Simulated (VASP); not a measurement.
# AlN (F-43m) in VASP: a series of runs

AlN is run at these levels: PBE; tasks: elastic constants.

Everything below comes from runs of VASP 6.6.1. Logs are shortened: lines on timing, memory, paths and dates and some standing lists are left out, and cuts for length are marked.

## 1. The cell of the first run

It takes space group F-43m (No. 216, cubic). The conventional cell has a = 4.328 Å, b = 4.328 Å, c = 4.328 Å, α = 90.00°, β = 90.00°, γ = 90.00°. Al (site symmetry -43m) has 4 N at 1.87 Å within 2.5 Å. Within 2.5 Å of N (site symmetry -43m) lie 4 Al at 1.87 Å.

## 2. Elastic constants, PBE

File INCAR:

```
SYSTEM = AlN
PREC = Accurate
ENCUT = 600
EDIFF = 1E-8
ISMEAR = 0
SIGMA = 0.01
LREAL = .False.
LASPH = .True.
NELM = 100
ALGO = Normal
ISIF = 3
LWAVE = .False.
LCHARG = .False.
GGA = PE
NBANDS = 11
IBRION = 6
NFREE = 2
POTIM = 0.015
NSW = 1
```

File KPOINTS:

```
Automatic mesh
0
Gamma
  10 10 10
  0 0 0
```

File POSCAR:

```
AlN
1.0
    0.0000000000      2.1640311976      2.1640311976
    2.1640311976      0.0000000000      2.1640311976
    2.1640311976      2.1640311976      0.0000000000
Al N
1 1
Direct
    0.0000000000      0.0000000000      0.0000000000
    0.7500000000      0.7500000000      0.7500000000
```

Potentials or basis: VASP PAW PBE potentials, release 64 (Al, N).

Launch:

```bash
cat potpaw_PBE.64/Al/POTCAR potpaw_PBE.64/N/POTCAR > POTCAR
mpirun -np 1 vasp_std > vasp.out
```

OUTCAR:

```text
SYSTEM = AlN
   PREC = Accurate
   ENCUT = 600
   EDIFF = 1E-8
   ISMEAR = 0
   LREAL = .False.
   LASPH = .True.
   NELM = 100
   ISIF = 3
   GGA = PE
   IBRION = 6
   NFREE = 2
   POTIM = 0.015
   NSW = 1

 ion  position               nearest neighbor table
   1  0.000  0.000  0.000-   2 1.87   2 1.87   2 1.87   2 1.87
   2  0.750  0.750  0.750-   1 1.87   1 1.87   1 1.87   1 1.87

  LATTYP: Found a face centered cubic cell.
 ALAT       =     4.3280623952

  Lattice vectors:

 A1 = (   0.0000000000,   2.1640311976,   2.1640311976)
 A2 = (   2.1640311976,   0.0000000000,   2.1640311976)
 A3 = (   2.1640311976,   2.1640311976,   0.0000000000)

Analysis of symmetry for initial positions (statically):
=====================================================================
 Subroutine PRICEL returns:
 Original cell was already a primitive cell.

 Routine SETGRP: Setting up the symmetry group for a
 face centered cubic supercell.

 Subroutine GETGRP returns: Found 24 space group operations
 (whereof 24 operations were pure point group operations)
 out of a pool of 48 trial point group operations.

The static configuration has the point symmetry T_d .

Analysis of symmetry for dynamics (positions and initial velocities):
=====================================================================
 Subroutine PRICEL returns:
 Original cell was already a primitive cell.

 Routine SETGRP: Setting up the symmetry group for a
 face centered cubic supercell.

 Subroutine GETGRP returns: Found 24 space group operations
 (whereof 24 operations were pure point group operations)
 out of a pool of 48 trial point group operations.

The dynamic configuration has the point symmetry T_d .

 Subroutine INISYM returns: Found 24 space group operations
 (whereof 24 operations are pure point group operations),
 and found     1 'primitive' translations

----------------------------------------------------------------------------------------

                                     Primitive cell

  volume of cell :      20.2685

  direct lattice vectors                    reciprocal lattice vectors
     0.000000000  2.164031198  2.164031198    -0.231050273  0.231050273  0.231050273
     2.164031198  0.000000000  2.164031198     0.231050273 -0.231050273  0.231050273
     2.164031198  2.164031198  0.000000000     0.231050273  0.231050273 -0.231050273

  length of vectors
     3.060402269  3.060402269  3.060402269     0.400190813  0.400190813  0.400190813

  position of ions in fractional coordinates (direct lattice)
     0.000000000  0.000000000  0.000000000
     0.750000000  0.750000000  0.750000000

  ion indices of the primitive-cell ions
   primitive index   ion index
                 1           1
                 2           2

----------------------------------------------------------------------------------------

 KPOINTS: Automatic mesh

Automatic generation of k-mesh.
 Grid dimensions read from file:
 generate k-points for:   10   10   10

 Generating k-lattice:

  Cartesian coordinates                     Fractional coordinates (reciprocal lattice)
    -0.023105027  0.023105027  0.023105027     0.100000000  0.000000000  0.000000000
     0.023105027 -0.023105027  0.023105027     0.000000000  0.100000000  0.000000000
     0.023105027  0.023105027 -0.023105027     0.000000000  0.000000000  0.100000000

  Length of vectors
     0.040019081  0.040019081  0.040019081

  Shift w.r.t. Gamma in fractional coordinates (k-lattice)
     0.000000000  0.000000000  0.000000000

 Subroutine IBZKPT returns following result:
 ===========================================

 Found     47 irreducible k-points:

 Following reciprocal coordinates:
            Coordinates               Weight
  0.000000  0.000000  0.000000      1.000000
  0.100000  0.000000  0.000000      8.000000
  0.200000  0.000000  0.000000      8.000000
  0.300000  0.000000  0.000000      8.000000
  0.400000  0.000000  0.000000      8.000000
  0.500000  0.000000  0.000000      4.000000
[... 16 lines left out ...]
  0.300000  0.300000  0.000000      6.000000
  0.400000  0.300000  0.000000     24.000000
 [... further k-points ...]
[... 33 lines left out ...]
   ISMEAR =     0;   SIGMA  =   0.01  broadening in eV -4-tet -1-fermi 0-gaus
   EFERMI_NEDOS =   21; number of points for ismear=-14 and -15
   IALGO  =     38    algorithm
   IMIX   =      4    mixing-type and parameters
     AMIX     =   0.40;   BMIX     =  1.00
     AMIX_MAG =   1.60;   BMIX_MAG =  1.00
  volume/ion in A,a.u.               =      10.13        68.39
  Fermi-wavevector in a.u.,A,eV,Ry     =   1.200875  2.269326 19.620988  1.442102
  Thomas-Fermi vector in A             =   2.336700
   LORBIT       =      0    0 simple, 1 ext, 2 COOP (PROOUT), +10 PAW based schemes
   GGA     = PE    functional components
   LHFCALC =     F    Hartree Fock is set to
   AEXX    =    0.0000 exact exchange contribution
   IVDW    =     0    specifies the selected vdW correction
   LEPSILON=     F    determine dielectric tensor
   LRPA    =     F    only Hartree local field effects (RPA)
 finite differences with symmetry
 non-spin polarized calculation
 Gauss-broadening in eV      SIGMA  =   0.01
  energy-cutoff  :      600.00
  volume of cell :       20.27
 maximum number of plane-waves:       692
   NGX = 13   NGY = 13   NGZ = 13

--------------------------------------- Ionic step        1  -------------------------------------------

 number of electron       7.9999999 magnetization

 Free energy of the ion-electron system (eV)
  ---------------------------------------------------
  ext. energy  EPLUGINS =         0.00000000
  ---------------------------------------------------
  free energy    TOTEN  =       -14.81475759 eV

  energy without entropy =      -14.81475759  energy(sigma->0) =      -14.81475759

------------------------ aborting loop because EDIFF is reached ----------------------------------------

  FORCE on cell =-STRESS in cart. coord.  units (eV):
  Direction    XX          YY          ZZ          XY          YZ          ZX
  --------------------------------------------------------------------------------------
  -------------------------------------------------------------------------------------
  Total        1.3450715      1.3450715      1.3450715      0.0000000     -0.0000000      0.0000000
  in kB      106.3250060    106.3250060    106.3250060      0.0000000     -0.0000000      0.0000000
  external PRESSURE =     106.3250060 kB  Pullay stress =       0.0000000 kB
[... 89 lines left out ...]
  FREE ENERGIE OF THE ION-ELECTRON SYSTEM (eV)
  ---------------------------------------------------
  free  energy   TOTEN  =       -14.7900345409 eV

  energy  without entropy=      -14.7900345409  energy(sigma->0) =      -14.79003454

[... ionic steps 4 to 14 ...]

--------------------------------------- Ionic step       15  -------------------------------------------

 number of electron       7.9999999 magnetization

------------------------ aborting loop because EDIFF is reached ----------------------------------------
[... 67 lines left out ...]
--------------------------------------- Ionic step       17  -------------------------------------------

 number of electron       7.9999999 magnetization

 Free energy of the ion-electron system (eV)
  ---------------------------------------------------
  ext. energy  EPLUGINS =         0.00000000
  ---------------------------------------------------
  free energy    TOTEN  =       -14.81296973 eV

  energy without entropy =      -14.81296973  energy(sigma->0) =      -14.81296973

 E-fermi :   6.3569     XC(G=0): -11.0546

 val. band max:        6.2724525598   @ k =   0.0000   0.0000   0.0000
 cond. band min:       9.5643105180   @ k =   0.5000   0.5000   0.0000
 fundamental gap:      3.2918579582
 Fermi energy:         6.3568654793

 k-point     1 :       0.0000    0.0000    0.0000
  band No.  band energies     occupation
      1      -8.9102      2.00000
      2       6.1923      2.00000
      3       6.2328      2.00000
      4       6.2725      2.00000
      5      10.6747      0.00000
      6      19.0638      0.00000
      7      19.0690      0.00000
      8      19.0735      0.00000
      9      24.1418      0.00000
     10      24.1435      0.00000
     11      25.5471      0.00000
[... 309 lines left out ...]
 k-point    24 :       0.4000    0.3000    0.0000
  band No.  band energies     occupation
      1      -6.8282      2.00000
      2       2.0344      2.00000
      3       4.4911      2.00000
      4       4.8073      2.00000
      5      11.2137      0.00000
      6      15.9471      0.00000
      7      18.8261      0.00000
      8      21.1193      0.00000
      9      21.6694      0.00000
     10      27.8834      0.00000
     11      30.2210      0.00000

 [... further k-points ...]
[... 5 lines left out ...]
  --------------------------------------------------------------------------------------
  -------------------------------------------------------------------------------------
  Total        1.3445848      1.3509973      1.3509973      0.0000000     -0.1627893      0.0000000
  in kB      106.2865309    106.7934216    106.7934216      0.0000000    -12.8681452      0.0000000
  external PRESSURE =     106.6244580 kB  Pullay stress =       0.0000000 kB
[... 17 lines left out ...]
  FREE ENERGIE OF THE ION-ELECTRON SYSTEM (eV)
  ---------------------------------------------------
  free  energy   TOTEN  =       -14.8129697332 eV

  energy  without entropy=      -14.8129697332  energy(sigma->0) =      -14.81296973

 INTERNAL STRAIN TENSORS FROM STRAINED CELLS
 ============================================

 INTERNAL STRAIN TENSOR FOR ION    1 for displacements in x,y,z  (eV/Angst):
          X           Y           Z          XY          YZ          ZX
  --------------------------------------------------------------------------------
  x    -0.00000     0.00000    -0.00000    -0.00000   -10.85875    -0.00000
  y     0.00000     0.00000    -0.00000     0.00000     0.00000   -10.85847
  z    -0.00000     0.00000    -0.00000   -10.85885     0.00000    -0.00000

 INTERNAL STRAIN TENSORS FROM DISPLACED ATOMS
 ============================================

 INTERNAL STRAIN TENSOR FOR ION    1 for displacements in x,y,z  (eV/Angst):
          X           Y           Z          XY          YZ          ZX
  --------------------------------------------------------------------------------
  x    -0.00000     0.00000     0.00000     0.00000   -10.85161     0.00000
  y     0.00000    -0.00000     0.00000     0.00000     0.00000   -10.85161
  z     0.00000     0.00000    -0.00000   -10.85161     0.00000     0.00000

 INTERNAL STRAIN TENSOR FOR ION    2 for displacements in x,y,z  (eV/Angst):
          X           Y           Z          XY          YZ          ZX
  --------------------------------------------------------------------------------
  x    -0.00000    -0.00000    -0.00000     0.00000    10.84990     0.00000
  y    -0.00000     0.00000    -0.00000     0.00000     0.00000    10.84990
  z    -0.00000    -0.00000    -0.00000    10.84990     0.00000     0.00000

 Eigenvectors and eigenvalues of the dynamical matrix
 ----------------------------------------------------

   1 f  =   20.527727 THz   128.979512 2PiTHz  684.731267 cm-1    84.895819 meV
             X         Y         Z           dx          dy          dz
      0.000000  0.000000  0.000000    -0.085240   -0.578266   -0.000000
      3.246047  3.246047  3.246047     0.118324    0.802709   -0.000000
[... 21 lines left out ...]
   6 f/i=    0.000427 THz     0.002683 2PiTHz    0.014246 cm-1     0.001766 meV
             X         Y         Z           dx          dy          dz
      0.000000  0.000000  0.000000    -0.047603    0.808585    0.047603
      3.246047  3.246047  3.246047    -0.034293    0.582499    0.034293

--------------------------------------------------------------------------------------------------------

 ELASTIC MODULI CONTR FROM IONIC RELAXATION (kBar)
 Direction    XX          YY          ZZ          XY          YZ          ZX
 --------------------------------------------------------------------------------
 XX          -0.0000     -0.0000     -0.0000      0.0000     -0.0000      0.0000
 YY          -0.0000     -0.0000     -0.0000      0.0000      0.0000     -0.0000
 ZZ          -0.0000     -0.0000     -0.0000      0.0000      0.0000      0.0000
 XY           0.0000      0.0000      0.0000   -585.5984      0.0000      0.0000
 YZ          -0.0000      0.0000      0.0000      0.0000   -585.5984      0.0000
 ZX           0.0000     -0.0000      0.0000      0.0000      0.0000   -585.5984
 --------------------------------------------------------------------------------

 TOTAL ELASTIC MODULI (kBar)
 Direction    XX          YY          ZZ          XY          YZ          ZX
 --------------------------------------------------------------------------------
 XX        3084.4337   1818.3109   1818.3109     -0.0000     -0.0000      0.0000
 YY        1818.3109   3084.4337   1818.3109      0.0000      0.0000      0.0000
 ZZ        1818.3109   1818.3109   3084.4337      0.0000      0.0000      0.0000
 XY          -0.0000      0.0000      0.0000   1889.6175      0.0000      0.0000
 YZ          -0.0000      0.0000      0.0000      0.0000   1889.6175      0.0000
 ZX           0.0000      0.0000      0.0000      0.0000      0.0000   1889.6175
 --------------------------------------------------------------------------------
```

It took 3.8 min on 1 thread of Intel Xeon Platinum 8375C at 2.90GHz (Ice Lake), shared host; peak memory 0.25 GiB.

Results:

- Elastic constants C11, C12, C44: 319, 192, 189 GPa
- Voigt bulk modulus: 235 GPa
- Highest phonon frequency at Γ, LO-TO splitting left out: 685 cm⁻¹

Phonon frequencies in cm⁻¹ (negative: imaginary):
| q point | frequencies |
| --- | --- |
| (0.000, 0.000, 0.000) | 0 0 0 685 685 685 |

Elastic tensor in Voigt notation (GPa, in the Cartesian axes of the cell as first typed):
```
319 192 192   0   0   0
192 319 192   0   0   0
192 192 319   0   0   0
  0   0   0 189   0   0
  0   0   0   0 189   0
  0   0   0   0   0 189
```

Clamped-ion elastic tensor (GPa):
```
319 192 192   0   0   0
192 319 192   0   0   0
192 192 319   0   0   0
  0   0   0 248   0   0
  0   0   0   0 248   0
  0   0   0   0   0 248
```

On the elastic constants: the cell is under a pressure of 10.6 GPa, the mean of the first three numbers on OUTCAR's first "in kB" line. VASP's IBRION = 6 tables leave the pressure out of the nine constants of the upper-left block (C11, C12, …, C33). This is a convention, and it matters only for a stressed cell: the moduli and the test of stability need the slopes of stress against strain, which include it. So 10.6 GPa was added to those nine, and the others, such as C44, are unchanged. That makes C11 319 GPa in place of 308, and the Voigt bulk modulus 235 GPa in place of 224. The table in the OUTCAR excerpt is as VASP printed it.

Caveat: the cell is under stress, which shifts elastic constants.

## 3. Elastic constants, PBE

This run uses another cell than the first one, of 10.41 Å³/atom, 1.027 times its volume.

File INCAR:

```
SYSTEM = AlN
ALGO     = Normal         ! electronic algorithm
EDIFF    = 1E-8           ! SCF threshold, eV
ENCUT    = 600            ! plane-wave cutoff, eV
GGA      = PE             ! functional
IBRION   = 6              ! ionic algorithm
ISIF     = 3              ! what is computed and relaxed
ISMEAR   = 0              ! smearing method
LASPH    = .TRUE.         ! aspherical terms in the spheres
LCHARG   = .TRUE.         ! write CHGCAR
LREAL    = .FALSE.        ! projectors in reciprocal space
LWAVE    = .FALSE.        ! write WAVECAR
NELM     = 100            ! most SCF steps
NFREE    = 2            
NSW      = 1              ! ionic steps
POTIM    = 0.015          ! step
PREC     = Accurate       ! precision mode
SIGMA    = 0.01           ! smearing width, eV
```

File KPOINTS:

```
k-points
0
G
  10 10 10
  0 0 0
```

File POSCAR:

```
AlN
1.0
    0.0000000000      2.1835316753      2.1835316753
    2.1835316753      0.0000000000      2.1835316753
    2.1835316753      2.1835316753      0.0000000000
Al N
1 1
Direct
    0.0000000000      0.0000000000      0.0000000000
    0.7500000000      0.7500000000      0.7500000000
```

Potentials or basis: VASP PAW PBE potentials, release 64 (Al, N).

Launch:

```bash
cat potpaw_PBE.64/Al/POTCAR potpaw_PBE.64/N/POTCAR > POTCAR
mpirun -np 1 vasp_std > vasp.out
```

Wall time 7.2 min (1 thread of Intel Xeon Platinum 8375C at 2.90GHz (Ice Lake), shared host); peak memory 0.27 GiB.

The run converged. Its results:

```
Elastic constants C11, C12, C44                         : 299, 169, 184 GPa
Voigt bulk modulus                                      : 212 GPa
Highest phonon frequency at Γ, LO-TO splitting left out : 659 cm⁻¹
```

Phonon frequencies in cm⁻¹ (negative: imaginary):
```csv
q point,frequencies
"(0.000, 0.000, 0.000)",0 0 0 659 659 659
```

Elastic tensor in Voigt notation (GPa, in the Cartesian axes of the cell as first typed):
```
299 169 169   0   0   0
169 299 169   0   0   0
169 169 299   0   0   0
  0   0   0 184   0   0
  0   0   0   0 184   0
  0   0   0   0   0 184
```

Clamped-ion elastic tensor (GPa):
```
299 169 169   0   0   0
169 299 169   0   0   0
169 169 299   0   0   0
  0   0   0 230   0   0
  0   0   0   0 230   0
  0   0   0   0   0 230
```

On the elastic constants: here the cell is under a pressure of 4.6 GPa, so 4.6 GPa was added to the nine constants of the upper-left block (C11, C12, …, C33). That makes C11 299 GPa in place of 294, and the Voigt bulk modulus 212 GPa in place of 207.

Caveat: the cell is under stress, which shifts elastic constants.
